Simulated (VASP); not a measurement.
# ZrN (Fm-3m) in VASP: notebook

The runs below take ZrN through single point, with PBEsol.

All numbers are computed with VASP 6.6.1; they aren't measurements. Logs are shortened: lines on timing, memory, paths and dates and some standing lists are left out, and cuts for length are marked.

## (1) The cell of the first run

The structure is cubic, space group Fm-3m (No. 225). Conventional cell: a = 4.522 Å, b = 4.522 Å, c = 4.522 Å, α = 90.00°, β = 90.00°, γ = 90.00°. Zr (site symmetry m-3m) has 6 N at 2.26 Å within 3.0 Å. N (site symmetry m-3m) has 6 Zr at 2.26 Å within 3.0 Å.

## (2) Single point, PBEsol

Contents of INCAR:

```
PREC = Accurate
ENCUT = 600
EDIFF = 1E-6
ISMEAR = 1
SIGMA = 0.1
LREAL = F
LASPH = T
NELM = 120
ALGO = Normal
ISIF = 2
LWAVE = F
LCHARG = F
GGA = PS
NBANDS = 16
GGA_COMPAT = F
```

Contents of KPOINTS:

```
Automatic mesh
0
Gamma
  11 11 11
```

Contents of POSCAR:

```
ZrN
1.0
    0.0000000000      2.2610094167      2.2610094167
    2.2610094167      0.0000000000      2.2610094167
    2.2610094167      2.2610094167      0.0000000000
Zr N
1 1
Direct
    0.5000000000      0.5000000000      0.5000000000
    0.0000000000      0.0000000000      0.0000000000
```

Potentials or basis: VASP PAW PBE potentials, release 64 (Zr_sv, N).

The run is started by

```console
$ cat potpaw_PBE.64/Zr_sv/POTCAR potpaw_PBE.64/N/POTCAR > POTCAR
$ mpirun -np 1 vasp_std > vasp.out
```

OUTCAR:

```text
PREC = Accurate
   ENCUT = 600
   EDIFF = 1E-6
   ISMEAR = 1
   LREAL = F
   LASPH = T
   NELM = 120
   ISIF = 2
   GGA = PS

 ion  position               nearest neighbor table
   1  0.500  0.500  0.500-   2 2.26   2 2.26   2 2.26   2 2.26   2 2.26   2 2.26
   2  0.000  0.000  0.000-   1 2.26   1 2.26   1 2.26   1 2.26   1 2.26   1 2.26

  LATTYP: Found a face centered cubic cell.
 ALAT       =     4.5220188334

  Lattice vectors:

 A1 = (   0.0000000000,   2.2610094167,   2.2610094167)
 A2 = (   2.2610094167,   0.0000000000,   2.2610094167)
 A3 = (   2.2610094167,   2.2610094167,   0.0000000000)

Analysis of symmetry for initial positions (statically):
=====================================================================
 Subroutine PRICEL returns:
 Original cell was already a primitive cell.

 Routine SETGRP: Setting up the symmetry group for a
 face centered cubic supercell.

 Subroutine GETGRP returns: Found 48 space group operations
 (whereof 48 operations were pure point group operations)
 out of a pool of 48 trial point group operations.

The static configuration has the point symmetry O_h .

Analysis of symmetry for dynamics (positions and initial velocities):
=====================================================================
 Subroutine PRICEL returns:
 Original cell was already a primitive cell.

 Routine SETGRP: Setting up the symmetry group for a
 face centered cubic supercell.

 Subroutine GETGRP returns: Found 48 space group operations
 (whereof 48 operations were pure point group operations)
 out of a pool of 48 trial point group operations.

The dynamic configuration has the point symmetry O_h .

 Subroutine INISYM returns: Found 48 space group operations
 (whereof 48 operations are pure point group operations),
 and found     1 'primitive' translations

----------------------------------------------------------------------------------------

                                     Primitive cell

  volume of cell :      23.1173

  direct lattice vectors                    reciprocal lattice vectors
     0.000000000  2.261009417  2.261009417    -0.221140167  0.221140167  0.221140167
     2.261009417  0.000000000  2.261009417     0.221140167 -0.221140167  0.221140167
     2.261009417  2.261009417  0.000000000     0.221140167  0.221140167 -0.221140167

  length of vectors
[... 81 lines left out ...]
   NELM   =    120;   NELMIN=  2; NELMDL= -5     # of ELM steps
   EDIFF  = 0.1E-05   stopping-criterion for ELM
   LREAL  =      F    real-space projection
   EDIFFG = 0.1E-04   stopping-criterion for IOM
   NSW    =      0    number of steps for IOM
   IBRION =     -1    ionic relax: 0-MD 1-quasi-New 2-CG
   NFREE  =      0    steps in history (QN), initial steepest desc. (CG)
   ISIF   =      2    stress and relaxation
   ISYM   =      2    0-nonsym 1-usesym 2-fastsym
   POTIM  = 0.5000    time-step for ionic-motion
   TEBEG  =    0.0;   TEEND  =   0.0 temperature during run
   PSTRESS=    0.0 pullay stress
   NELECT =      17.0000    total number of electrons
   NUPDOWN=      -1.0000    fix difference up-down
   EMIN   =  10.00;   EMAX   =-10.00  energy-range for DOS
   EFERMI =   0.00;   METHOD = LEGACY
   ISMEAR =     1;   SIGMA  =   0.10  broadening in eV -4-tet -1-fermi 0-gaus
   EFERMI_NEDOS =   21; number of points for ismear=-14 and -15
   IALGO  =     38    algorithm
   IMIX   =      4    mixing-type and parameters
     AMIX     =   0.40;   BMIX     =  1.00
     AMIX_MAG =   1.60;   BMIX_MAG =  1.00
  volume/ion in A,a.u.               =      11.56        78.00
  Fermi-wavevector in a.u.,A,eV,Ry     =   1.477674  2.792400 29.708618  2.183522
  Thomas-Fermi vector in A             =   2.592049
   LORBIT       =      0    0 simple, 1 ext, 2 COOP (PROOUT), +10 PAW based schemes
   GGA     = PS    functional components
   LHFCALC =     F    Hartree Fock is set to
   AEXX    =    0.0000 exact exchange contribution
   IVDW    =     0    specifies the selected vdW correction
   LEPSILON=     F    determine dielectric tensor
   LRPA    =     F    only Hartree local field effects (RPA)
 non-spin polarized calculation
 Methfessel and Paxton  Order N= 1 SIGMA  =   0.10
  energy-cutoff  :      600.00
  volume of cell :       23.12
 maximum number of plane-waves:       785
 NGX is ok and might be reduce to    28

 number of electron      17.0000001 magnetization

 Free energy of the ion-electron system (eV)
  ---------------------------------------------------
  ext. energy  EPLUGINS =         0.00000000
  ---------------------------------------------------
  free energy    TOTEN  =       -21.53761885 eV

  energy without entropy =      -21.53690655  energy(sigma->0) =      -21.53738142

 E-fermi :  12.2983     XC(G=0): -12.8976

 val. band max:       12.2695625851   @ k =  -0.3636   0.3636   0.0909
 cond. band min:      12.3113572616   @ k =  -0.0909   0.0909   0.0000
 fundamental gap:      0.0417946765
 Fermi energy:        12.2983144705

 k-point     1 :       0.0000    0.0000    0.0000
  band No.  band energies     occupation
      1     -36.9762      2.00000
      2     -14.5797      2.00000
      3     -14.5797      2.00000
      4     -14.5797      2.00000
      5      -4.0188      2.00000
      6       9.6715      2.00000
[... 433 lines left out ...]
      3     -14.8519      2.00000
      4     -14.6188      2.00000
      5      -2.6304      2.00000
      6       6.0789      2.00000
[... 8 lines left out ...]
     15      25.4710      0.00000
     16      26.7175      0.00000

 [... further k-points ...]

------------------------ aborting loop because EDIFF is reached ----------------------------------------

  FORCE on cell =-STRESS in cart. coord.  units (eV):
  Direction    XX          YY          ZZ          XY          YZ          ZX
  --------------------------------------------------------------------------------------
  -------------------------------------------------------------------------------------
  Total        0.8607245      0.8607245      0.8607245      0.0000000      0.0000000      0.0000000
  in kB       59.6537375     59.6537375     59.6537375      0.0000000      0.0000000      0.0000000
  external PRESSURE =      59.6537375 kB  Pullay stress =       0.0000000 kB

 VOLUME and BASIS-vectors are now :
 -----------------------------------------------------------------------------
  energy-cutoff  :      600.00
  volume of cell :       23.12
      direct lattice vectors                 reciprocal lattice vectors
     0.000000000  2.261009417  2.261009417    -0.221140167  0.221140167  0.221140167
     2.261009417  0.000000000  2.261009417     0.221140167 -0.221140167  0.221140167
     2.261009417  2.261009417  0.000000000     0.221140167  0.221140167 -0.221140167

 POSITION                                       TOTAL-FORCE (eV/Angst)
 -----------------------------------------------------------------------------------
      2.26101      2.26101      2.26101         0.000000      0.000000      0.000000
      0.00000      0.00000      0.00000        -0.000000     -0.000000     -0.000000
 -----------------------------------------------------------------------------------
    total drift:                                0.000000      0.000000      0.000000

  FREE ENERGIE OF THE ION-ELECTRON SYSTEM (eV)
  ---------------------------------------------------
  free  energy   TOTEN  =       -21.5376188538 eV

  energy  without entropy=      -21.5369065465  energy(sigma->0) =      -21.53738142
```

OSZICAR:

```text
N       E                     dE             d eps       ncg     rms          rms(c)
DAV:   1     0.116203243085E+03    0.11620E+03   -0.96129E+03  1792   0.117E+03
DAV:   2    -0.184157921569E+02   -0.13462E+03   -0.12576E+03  2264   0.320E+02
DAV:   3    -0.246639649287E+02   -0.62482E+01   -0.62104E+01  2976   0.616E+01
DAV:   4    -0.247477193520E+02   -0.83754E-01   -0.83709E-01  2112   0.525E+00
DAV:   5    -0.247484700949E+02   -0.75074E-03   -0.75074E-03  2392   0.420E-01    0.243E+01
DAV:   6    -0.216830780267E+02    0.30654E+01   -0.63172E+00  2104   0.252E+01    0.964E+00
DAV:   7    -0.215702789577E+02    0.11280E+00   -0.47047E-01  2184   0.633E+00    0.763E+00
DAV:   8    -0.215496879195E+02    0.20591E-01   -0.21054E-01  2440   0.399E+00    0.362E+00
DAV:   9    -0.215378838343E+02    0.11804E-01   -0.41578E-02  2032   0.181E+00    0.106E+00
DAV:  10    -0.215376287709E+02    0.25506E-03   -0.18819E-03  2160   0.430E-01    0.721E-02
DAV:  11    -0.215376206480E+02    0.81229E-05   -0.18065E-05  2304   0.372E-02    0.452E-02
DAV:  12    -0.215376188876E+02    0.17604E-05   -0.33737E-06  2256   0.142E-02    0.383E-03
DAV:  13    -0.215376188538E+02    0.33824E-07   -0.84501E-08  1120   0.303E-03
   1 F= -.21537619E+02 E0= -.21537381E+02  d E =-.712307E-03
```

Run time: 46 s. Hardware: 1 thread of Intel Xeon 8259CL, shared host; peak memory 0.17 GiB.

Results:

```yaml
Free_energy: -21.5376 eV
Pressure: 6.0 GPa
Band_gap_on_the_k_mesh: zero (an odd number of electrons rules out a gap without spin polarisation)
```

Caveat: the cell stands under pressure; the PAW data sets were made with another functional, which shifts forces and pressure a little; an odd number of electrons without spin polarisation forces a metal; a magnetic or distorted state may lie lower.

## (3) Single point, PBEsol

This run uses another cell than the first one, of 11.92 Å³/atom.

Contents of INCAR:

```
SYSTEM = ZrN
PREC = Accurate
ENCUT = 600
EDIFF = 1E-6
ISMEAR = 1
SIGMA = 0.1
LREAL = .FALSE.
LASPH = .TRUE.
NELM = 120
ALGO = Normal
ISIF = 2
LWAVE = .FALSE.
LCHARG = .FALSE.
GGA = PS
NBANDS = 16
GGA_COMPAT = .FALSE.
```

Contents of KPOINTS:

```
regular mesh
0
G
  11 11 11
  0 0 0
```

Contents of POSCAR:

```
ZrN
1.0
    0.0000000000      2.2845632933      2.2845632933
    2.2845632933      0.0000000000      2.2845632933
    2.2845632933      2.2845632933      0.0000000000
Zr N
1 1
Direct
    0.5000000000      0.5000000000      0.5000000000
    0.0000000000      0.0000000000      0.0000000000
```

Potentials or basis: VASP PAW PBE potentials, release 64 (Zr_sv, N).

The run is started by

```console
$ cat potpaw_PBE.64/Zr_sv/POTCAR potpaw_PBE.64/N/POTCAR > POTCAR
$ mpirun -np 1 vasp_std > vasp.out
```

Run time: 46 s. Hardware: 1 thread of Intel Xeon 8259CL, shared host; peak memory 0.17 GiB.

The run converged. Its results:

| Item | Value |
| --- | --- |
| Free energy | -21.5460 eV |
| Pressure | -2.6 GPa |
| Band gap on the k mesh | zero (an odd number of electrons rules out a gap without spin polarisation) |

Levels at points of the mesh, in eV from the Fermi level:
```tsv
k point	band 7	band 8	band 9	band 10	band 11	band 12
(0.00, 0.00, 0.00)	-2.59	-2.59	-0.36	-0.36	-0.36	1.66
```

Caveat: the PAW data sets were made with another functional, which shifts forces and pressure a little; an odd number of electrons without spin polarisation forces a metal; a magnetic or distorted state may lie lower.

## (4) Single point, PBEsol

This run uses another cell than the first one, of 12.29 Å³/atom.

Contents of INCAR:

```
PREC = Accurate
ENCUT = 600
EDIFF = 1E-6
ISMEAR = 1
SIGMA = 0.1
LREAL = F
LASPH = T
NELM = 120
ALGO = Normal
ISIF = 2
LWAVE = F
LCHARG = F
GGA = PS
NBANDS = 16
GGA_COMPAT = F
```

Contents of KPOINTS:

```
Automatic mesh
0
Gamma
  11 11 11
```

Contents of POSCAR:

```
ZrN
1.0
    0.0000000000      2.3076412521      2.3076412521
    2.3076412521      0.0000000000      2.3076412521
    2.3076412521      2.3076412521      0.0000000000
Zr N
1 1
Direct
    0.5000000000      0.5000000000      0.5000000000
    0.0000000000      0.0000000000      0.0000000000
```

The run is started by

```console
$ cat potpaw_PBE.64/Zr_sv/POTCAR potpaw_PBE.64/N/POTCAR > POTCAR
$ mpirun -np 1 vasp_std > vasp.out
```

Wall time 49 s (1 thread of Intel Xeon 8259CL, shared host); peak memory 0.17 GiB.

It converged, with:

```yaml
Free_energy: -21.5182 eV
Pressure: -9.9 GPa
Band_gap_on_the_k_mesh: zero (an odd number of electrons rules out a gap without spin polarisation)
```

Levels at points of the mesh, in eV from the Fermi level:
```csv
k point,band 7,band 8,band 9,band 10,band 11,band 12
"(0.00, 0.00, 0.00)",-2.54,-2.54,-0.35,-0.35,-0.35,1.59
```

Caveat: the cell stands under tension; the PAW data sets were made with another functional, which shifts forces and pressure a little; an odd number of electrons without spin polarisation forces a metal; a magnetic or distorted state may lie lower.

## (5) Single point, PBEsol

This run uses another cell than the first one, of 12.65 Å³/atom.

Changes to INCAR since step 4:

```diff
@@ -11,4 +11,6 @@
 LWAVE = F
-LCHARG = F
+LCHARG = T
 GGA = PS
+LELF = T
+LVHAR = T
 NBANDS = 16
```

Contents of KPOINTS:

```
regular mesh
0
Gamma
  11 11 11
```

Contents of POSCAR:

```
ZrN
1.0
    0.0000000000      2.3302666288      2.3302666288
    2.3302666288      0.0000000000      2.3302666288
    2.3302666288      2.3302666288      0.0000000000
Zr N
1 1
Direct
    0.5000000000      0.5000000000      0.5000000000
    0.0000000000      0.0000000000      0.0000000000
```

Potentials or basis: VASP PAW PBE potentials, release 64 (Zr_sv, N).

The run is started by

```console
$ cat potpaw_PBE.64/Zr_sv/POTCAR potpaw_PBE.64/N/POTCAR > POTCAR
$ mpirun -np 1 vasp_std > vasp.out
```

OUTCAR:

```text
PREC = Accurate
   ENCUT = 600
   EDIFF = 1E-6
   ISMEAR = 1
   LREAL = F
   LASPH = T
   NELM = 120
   ISIF = 2
   GGA = PS

 ion  position               nearest neighbor table
   1  0.500  0.500  0.500-   2 2.33   2 2.33   2 2.33   2 2.33   2 2.33   2 2.33
   2  0.000  0.000  0.000-   1 2.33   1 2.33   1 2.33   1 2.33   1 2.33   1 2.33

  LATTYP: Found a face centered cubic cell.
 ALAT       =     4.6605332576

  Lattice vectors:

[... 640 lines left out ...]

 [... further k-points ...]

------------------------ aborting loop because EDIFF is reached ----------------------------------------

  FORCE on cell =-STRESS in cart. coord.  units (eV):
  Direction    XX          YY          ZZ          XY          YZ          ZX
  --------------------------------------------------------------------------------------
  -------------------------------------------------------------------------------------
  Total       -2.5383595     -2.5383595     -2.5383595      0.0000000      0.0000000      0.0000000
  in kB     -160.7003668   -160.7003668   -160.7003668      0.0000000      0.0000000      0.0000000
  external PRESSURE =    -160.7003668 kB  Pullay stress =       0.0000000 kB

 VOLUME and BASIS-vectors are now :
 -----------------------------------------------------------------------------
  energy-cutoff  :      600.00
  volume of cell :       25.31
      direct lattice vectors                 reciprocal lattice vectors
     0.000000000  2.330266629  2.330266629    -0.214567721  0.214567721  0.214567721
     2.330266629  0.000000000  2.330266629     0.214567721 -0.214567721  0.214567721
     2.330266629  2.330266629  0.000000000     0.214567721  0.214567721 -0.214567721

 POSITION                                       TOTAL-FORCE (eV/Angst)
 -----------------------------------------------------------------------------------
      2.33027      2.33027      2.33027         0.000000     -0.000000      0.000000
      0.00000      0.00000      0.00000        -0.000000      0.000000     -0.000000
 -----------------------------------------------------------------------------------
    total drift:                                0.000000      0.000000      0.000000

  FREE ENERGIE OF THE ION-ELECTRON SYSTEM (eV)
  ---------------------------------------------------
  free  energy   TOTEN  =       -21.4598350042 eV

  energy  without entropy=      -21.4592196860  energy(sigma->0) =      -21.45962990
```

Run time: 55 s. Hardware: 1 thread of Intel Xeon 8259CL, shared host; peak memory 0.17 GiB.

What came out:

| Item | Value |
| --- | --- |
| Free energy | -21.4598 eV |
| Pressure | -16.1 GPa |
| Band gap on the k mesh | zero (an odd number of electrons rules out a gap without spin polarisation) |

Caveat: the cell stands under tension; the PAW data sets were made with another functional, which shifts forces and pressure a little; an odd number of electrons without spin polarisation forces a metal; a magnetic or distorted state may lie lower.

## (6) Single point, PBEsol

This run uses another cell than the first one, of 13.02 Å³/atom.

Contents of INCAR:

```
PREC = Accurate
ENCUT = 600
EDIFF = 1E-6
ISMEAR = 1
SIGMA = 0.1
LREAL = False
LASPH = True
NELM = 120
ALGO = Normal
ISIF = 2
LWAVE = False
LCHARG = False
GGA = PS
NBANDS = 16
GGA_COMPAT = False
```

KPOINTS is that of step 5.

Contents of POSCAR:

```
ZrN
1.0
    0.0000000000      2.3524609801      2.3524609801
    2.3524609801      0.0000000000      2.3524609801
    2.3524609801      2.3524609801      0.0000000000
Zr N
1 1
Direct
    0.5000000000      0.5000000000      0.5000000000
    0.0000000000      0.0000000000      0.0000000000
```

Potentials or basis: VASP PAW PBE potentials, release 64 (Zr_sv, N).

The run is started by

```console
$ cat potpaw_PBE.64/Zr_sv/POTCAR potpaw_PBE.64/N/POTCAR > POTCAR
$ mpirun -np 1 vasp_std > vasp.out
```

It took 46 s on 1 thread of Intel Xeon 8259CL, shared host; peak memory 0.17 GiB.

The run converged. Its results:

```yaml
Free_energy: -21.3755 eV
Pressure: -21.3 GPa
Band_gap_on_the_k_mesh: zero (an odd number of electrons rules out a gap without spin polarisation)
```

Levels at points of the mesh, in eV from the Fermi level:
```csv
k point,band 5,band 6,band 7,band 8,band 9,band 10,band 11,band 12,band 13,band 14
"(0.00, 0.00, 0.00)",-15.80,-2.46,-2.46,-2.46,-0.33,-0.33,-0.33,1.46,1.46,2.23
```

Caveat: the cell stands under tension; the PAW data sets were made with another functional, which shifts forces and pressure a little; an odd number of electrons without spin polarisation forces a metal; a magnetic or distorted state may lie lower.

## (7) Summary

```tsv
cell	gap on the mesh (eV)	pressure (GPa)
a = 3.198 Å, angles 60.0°, 2 atoms	none	6.0
a = 3.231 Å, angles 60.0°, 2 atoms	none	-2.6
a = 3.263 Å, angles 60.0°, 2 atoms	none	-9.9
a = 3.295 Å, angles 60.0°, 2 atoms	none	-16.1
a = 3.327 Å, angles 60.0°, 2 atoms	none	-21.3
```

Alike in all rows: task single point; level PBEsol; potentials or basis VASP PAW PBE potentials, release 64 (Zr_sv, N); no spin polarisation; k mesh 11 × 11 × 11; cutoff (eV) 600; smearing methfessel-paxton 0.1 eV.

Caveats: the PAW data sets were made with another functional, which shifts forces and pressure a little; an odd number of electrons without spin polarisation forces a metal; a magnetic or distorted state may lie lower; the cell stands under tension (at least some runs); the cell stands under pressure (at least some runs).

Absolute energies hang on the potentials; compare differences alone.

The gap in the log of VASP goes by the Fermi energy; the results here count the filled bands.